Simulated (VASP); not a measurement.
# Si (Fd-3m) in VASP: a series of runs

The runs below take Si through single point, with PBE.

Everything below comes from runs of VASP 6.6.1. Logs are shortened: lines on timing, memory, paths and dates and some standing lists are left out, and cuts for length are marked.

### Step 1. The cell of the first run

The structure is cubic, space group Fd-3m (No. 227). Conventional cell: a = 5.414 Å, b = 5.414 Å, c = 5.414 Å, α = 90.00°, β = 90.00°, γ = 90.00°. Si (site symmetry -43m) has 4 Si at 2.34 Å within 3.1 Å.

### Step 2. Single point, PBE (19.84 Å³/atom)

Contents of INCAR:

```
ALGO = Normal
EDIFF = 1E-6
ENCUT = 500
GGA = PE
GGA_COMPAT = F
ISIF = 2
ISMEAR = 0
LASPH = T
LCHARG = T
LELF = T
LREAL = F
LVHAR = T
LWAVE = F
NBANDS = 11
NELM = 120
PREC = Accurate
SIGMA = 0.02
```

Contents of KPOINTS:

```
k-points
0
Gamma
  10 10 10
```

Contents of POSCAR:

```
Si
1.0
    0.0000000000      2.7071696709      2.7071696709
    2.7071696709      0.0000000000      2.7071696709
    2.7071696709      2.7071696709      0.0000000000
Si
2
Direct
    0.7500000000      0.7500000000      0.7500000000
    0.5000000000      0.5000000000      0.5000000000
```

Potentials or basis: VASP PAW PBE potentials, release 64 (Si).

Launch:

```bash
> cat potpaw_PBE.64/Si/POTCAR > POTCAR
> mpirun -np 1 vasp_std > vasp.out
```

OUTCAR:

```text
EDIFF = 1E-6
   ENCUT = 500
   GGA = PE
   ISIF = 2
   ISMEAR = 0
   LASPH = T
   LREAL = F
   NELM = 120
   PREC = Accurate

 ion  position               nearest neighbor table
   1  0.750  0.750  0.750-   2 2.34   2 2.34   2 2.34   2 2.34
   2  0.500  0.500  0.500-   1 2.34   1 2.34   1 2.34   1 2.34

  LATTYP: Found a face centered cubic cell.
 ALAT       =     5.4143393418

  Lattice vectors:

 A1 = (   0.0000000000,   2.7071696709,   2.7071696709)
 A2 = (   2.7071696709,   0.0000000000,   2.7071696709)
 A3 = (   2.7071696709,   2.7071696709,   0.0000000000)

Analysis of symmetry for initial positions (statically):
=====================================================================
 Subroutine PRICEL returns:
 Original cell was already a primitive cell.

 Routine SETGRP: Setting up the symmetry group for a
 face centered cubic supercell.

 Subroutine GETGRP returns: Found 48 space group operations
 (whereof 24 operations were pure point group operations)
 out of a pool of 48 trial point group operations.

The static configuration has the point symmetry T_d .
 The point group associated with its full space group is O_h .

Analysis of symmetry for dynamics (positions and initial velocities):
=====================================================================
 Subroutine PRICEL returns:
 Original cell was already a primitive cell.

 Routine SETGRP: Setting up the symmetry group for a
 face centered cubic supercell.

 Subroutine GETGRP returns: Found 48 space group operations
 (whereof 24 operations were pure point group operations)
 out of a pool of 48 trial point group operations.

The dynamic configuration has the point symmetry T_d .
 The point group associated with its full space group is O_h .

 Subroutine INISYM returns: Found 48 space group operations
 (whereof 24 operations are pure point group operations),
 and found     1 'primitive' translations

----------------------------------------------------------------------------------------

                                     Primitive cell

  volume of cell :      39.6804

  direct lattice vectors                    reciprocal lattice vectors
     0.000000000  2.707169671  2.707169671    -0.184694741  0.184694741  0.184694741
     2.707169671  0.000000000  2.707169671     0.184694741 -0.184694741  0.184694741
     2.707169671  2.707169671  0.000000000     0.184694741  0.184694741 -0.184694741

  length of vectors
     3.828516064  3.828516064  3.828516064     0.319900675  0.319900675  0.319900675

  position of ions in fractional coordinates (direct lattice)
     0.750000000  0.750000000  0.750000000
     0.500000000  0.500000000  0.500000000

  ion indices of the primitive-cell ions
   primitive index   ion index
                 1           1
                 2           2

----------------------------------------------------------------------------------------

 KPOINTS: k-points

Automatic generation of k-mesh.
 Grid dimensions read from file:
 generate k-points for:   10   10   10

 Generating k-lattice:

  Cartesian coordinates                     Fractional coordinates (reciprocal lattice)
    -0.018469474  0.018469474  0.018469474     0.100000000  0.000000000  0.000000000
     0.018469474 -0.018469474  0.018469474     0.000000000  0.100000000  0.000000000
     0.018469474  0.018469474 -0.018469474     0.000000000  0.000000000  0.100000000

  Length of vectors
     0.031990067  0.031990067  0.031990067

  Shift w.r.t. Gamma in fractional coordinates (k-lattice)
     0.000000000  0.000000000  0.000000000

 Subroutine IBZKPT returns following result:
 ===========================================

 Found     47 irreducible k-points:

 Following reciprocal coordinates:
            Coordinates               Weight
  0.000000  0.000000  0.000000      1.000000
  0.100000  0.000000  0.000000      8.000000
  0.200000  0.000000  0.000000      8.000000
  0.300000  0.000000  0.000000      8.000000
  0.400000  0.000000  0.000000      8.000000
  0.500000  0.000000  0.000000      4.000000
[... 16 lines left out ...]
  0.300000  0.300000  0.000000      6.000000
  0.400000  0.300000  0.000000     24.000000
 [... further k-points ...]
   k-points           NKPTS =     47   k-points in BZ     NKDIM =     47   number of bands    NBANDS=     11
   number of dos      NEDOS =    301   number of ions     NIONS =      2
   total plane-waves  NPLWV =  21952
   dimension x,y,z NGX =    28 NGY =   28 NGZ =   28
   dimension x,y,z NGXF=    56 NGYF=   56 NGZF=   56
   ions per type =               2
   NGX,Y,Z   is equivalent  to a cutoff of  12.16, 12.16, 12.16 a.u.
   NGXF,Y,Z  is equivalent  to a cutoff of  24.32, 24.32, 24.32 a.u.
 SYSTEM =  unknown system
   PREC   = accura    normal or accurate (medium, high low for compatibility)
   ISTART =      0    job   : 0-new  1-cont  2-samecut
   ICHARG =      2    charge: 1-file 2-atom 10-const
   ISPIN  =      1    spin polarized calculation?
   LNONCOLLINEAR =      F non collinear calculations
   LSORBIT =      F    spin-orbit coupling
   LASPH  =      T    aspherical Exc in radial PAW
   ENCUT  =  500.0 eV  36.75 Ry    6.06 a.u.   6.98  6.98  6.98*2*pi/ulx,y,z
   NELM   =    120;   NELMIN=  2; NELMDL= -5     # of ELM steps
   EDIFF  = 0.1E-05   stopping-criterion for ELM
   LREAL  =      F    real-space projection
   EDIFFG = 0.1E-04   stopping-criterion for IOM
   NSW    =      0    number of steps for IOM
   IBRION =     -1    ionic relax: 0-MD 1-quasi-New 2-CG
   NFREE  =      0    steps in history (QN), initial steepest desc. (CG)
   ISIF   =      2    stress and relaxation
   ISYM   =      2    0-nonsym 1-usesym 2-fastsym
   POTIM  = 0.5000    time-step for ionic-motion
   TEBEG  =    0.0;   TEEND  =   0.0 temperature during run
   PSTRESS=    0.0 pullay stress
   NELECT =       8.0000    total number of electrons
   NUPDOWN=      -1.0000    fix difference up-down
   EMIN   =  10.00;   EMAX   =-10.00  energy-range for DOS
   EFERMI =   0.00;   METHOD = LEGACY
   ISMEAR =     0;   SIGMA  =   0.02  broadening in eV -4-tet -1-fermi 0-gaus
   EFERMI_NEDOS =   21; number of points for ismear=-14 and -15
   IALGO  =     38    algorithm
   IMIX   =      4    mixing-type and parameters
     AMIX     =   0.40;   BMIX     =  1.00
     AMIX_MAG =   1.60;   BMIX_MAG =  1.00
  volume/ion in A,a.u.               =      19.84       133.89
  Fermi-wavevector in a.u.,A,eV,Ry     =   0.959944  1.814032 12.537673  0.921493
  Thomas-Fermi vector in A             =   2.089185
   LORBIT       =      0    0 simple, 1 ext, 2 COOP (PROOUT), +10 PAW based schemes
   GGA     = PE    functional components
   LHFCALC =     F    Hartree Fock is set to
   AEXX    =    0.0000 exact exchange contribution
   IVDW    =     0    specifies the selected vdW correction
   LEPSILON=     F    determine dielectric tensor
   LRPA    =     F    only Hartree local field effects (RPA)
 non-spin polarized calculation
 Gauss-broadening in eV      SIGMA  =   0.02
  energy-cutoff  :      500.00
  volume of cell :       39.68
 maximum number of plane-waves:      1025
   NGX = 13   NGY = 13   NGZ = 13

 number of electron       8.0000001 magnetization

 Free energy of the ion-electron system (eV)
  ---------------------------------------------------
  ext. energy  EPLUGINS =         0.00000000
  ---------------------------------------------------
  free energy    TOTEN  =       -10.83873363 eV

  energy without entropy =      -10.83873363  energy(sigma->0) =      -10.83873363

 E-fermi :   6.0738     XC(G=0):  -9.4447

 val. band max:        5.9177813525   @ k =   0.0000   0.0000   0.0000
 cond. band min:       6.4835383666   @ k =   0.4000   0.4000   0.0000
 fundamental gap:      0.5657570141
 Fermi energy:         6.0738333077

 k-point     1 :       0.0000    0.0000    0.0000
  band No.  band energies     occupation
      1      -6.1021      2.00000
      2       5.9178      2.00000
      3       5.9178      2.00000
      4       5.9178      2.00000
      5       8.4872      0.00000
      6       8.4872      0.00000
      7       8.4872      0.00000
      8       9.3964      0.00000
      9      13.6424      0.00000
     10      13.6424      0.00000
     11      13.9134      0.00000

 k-point     2 :       0.1000    0.0000    0.0000
  band No.  band energies     occupation
      1      -5.9702      2.00000
      2       4.7727      2.00000
      3       5.7178      2.00000
      4       5.7178      2.00000
      5       8.5164      0.00000
      6       8.7819      0.00000
      7       8.7819      0.00000
      8      10.2985      0.00000
      9      13.2835      0.00000
     10      13.2835      0.00000
     11      14.4549      0.00000

 k-point     3 :       0.2000    0.0000    0.0000
  band No.  band energies     occupation
      1      -5.5805      2.00000
      2       2.9010      2.00000
      3       5.3347      2.00000
      4       5.3347      2.00000
      5       8.1714      0.00000
      6       9.2920      0.00000
      7       9.2920      0.00000
      8      12.0539      0.00000
      9      12.9681      0.00000
     10      12.9681      0.00000
     11      15.1027      0.00000

 k-point     4 :       0.3000    0.0000    0.0000
  band No.  band energies     occupation
      1      -4.9598      2.00000
      2       1.1030      2.00000
      3       4.9981      2.00000
      4       4.9981      2.00000
      5       7.8114      0.00000
      6       9.4566      0.00000
      7       9.4566      0.00000
      8      13.5219      0.00000
      9      13.5219      0.00000
     10      13.6155      0.00000
     11      14.8778      0.00000
[... 239 lines left out ...]
 k-point    22 :      -0.2000    0.2000    0.0000
  band No.  band energies     occupation
      1      -4.7422      2.00000
      2       1.4342      2.00000
      3       2.8920      2.00000
      4       5.0682      2.00000
      5       8.8325      0.00000
      6       9.9268      0.00000
      7      10.2470      0.00000
      8      11.7017      0.00000
      9      12.0262      0.00000
     10      16.6975      0.00000
     11      16.7864      0.00000

 k-point    23 :       0.3000    0.3000    0.0000
  band No.  band energies     occupation
      1      -4.5405      2.00000
      2       1.5018      2.00000
      3       3.6715      2.00000
      4       3.6715      2.00000
      5       6.7695      0.00000
      6       8.3228      0.00000
      7      12.6069      0.00000
      8      12.6069      0.00000
      9      15.1502      0.00000
     10      15.3924      0.00000
     11      18.4629      0.00000

 k-point    24 :       0.4000    0.3000    0.0000
  band No.  band energies     occupation
      1      -3.9225      2.00000
      2       0.4887      2.00000
      3       3.0388      2.00000
      4       3.4654      2.00000
      5       6.9574      0.00000
      6       8.1538      0.00000
      7      12.9194      0.00000
      8      13.0226      0.00000
      9      16.4156      0.00000
     10      16.7973      0.00000
     11      18.1419      0.00000

 [... further k-points ...]
[... 5 lines left out ...]
  --------------------------------------------------------------------------------------
  -------------------------------------------------------------------------------------
  Total        0.7038098      0.7038098      0.7038098      0.0000000      0.0000000      0.0000000
  in kB       28.4177341     28.4177341     28.4177341      0.0000000      0.0000000      0.0000000
  external PRESSURE =      28.4177341 kB  Pullay stress =       0.0000000 kB

 VOLUME and BASIS-vectors are now :
 -----------------------------------------------------------------------------
  energy-cutoff  :      500.00
  volume of cell :       39.68
      direct lattice vectors                 reciprocal lattice vectors
     0.000000000  2.707169671  2.707169671    -0.184694741  0.184694741  0.184694741
     2.707169671  0.000000000  2.707169671     0.184694741 -0.184694741  0.184694741
     2.707169671  2.707169671  0.000000000     0.184694741  0.184694741 -0.184694741

 POSITION                                       TOTAL-FORCE (eV/Angst)
 -----------------------------------------------------------------------------------
      4.06075      4.06075      4.06075         0.000000      0.000000      0.000000
      2.70717      2.70717      2.70717        -0.000000     -0.000000      0.000000
 -----------------------------------------------------------------------------------
    total drift:                                0.000000      0.000000     -0.000000

  FREE ENERGIE OF THE ION-ELECTRON SYSTEM (eV)
  ---------------------------------------------------
  free  energy   TOTEN  =       -10.8387336327 eV

  energy  without entropy=      -10.8387336327  energy(sigma->0) =      -10.83873363
```

Run time: 18 s. Hardware: 1 thread of Intel Xeon (Emerald Rapids), shared host; peak memory 0.15 GiB.

What came out:

```yaml
Free_energy: -10.8387 eV
Pressure: 2.8 GPa
Band_gap_on_the_k_mesh: 0.57 eV (least direct gap 2.57 eV)
```

A k mesh can miss the band edges. PBE gaps usually lie below the measured ones, often by a third to a half.

(Part 1 of 2 ends here.)
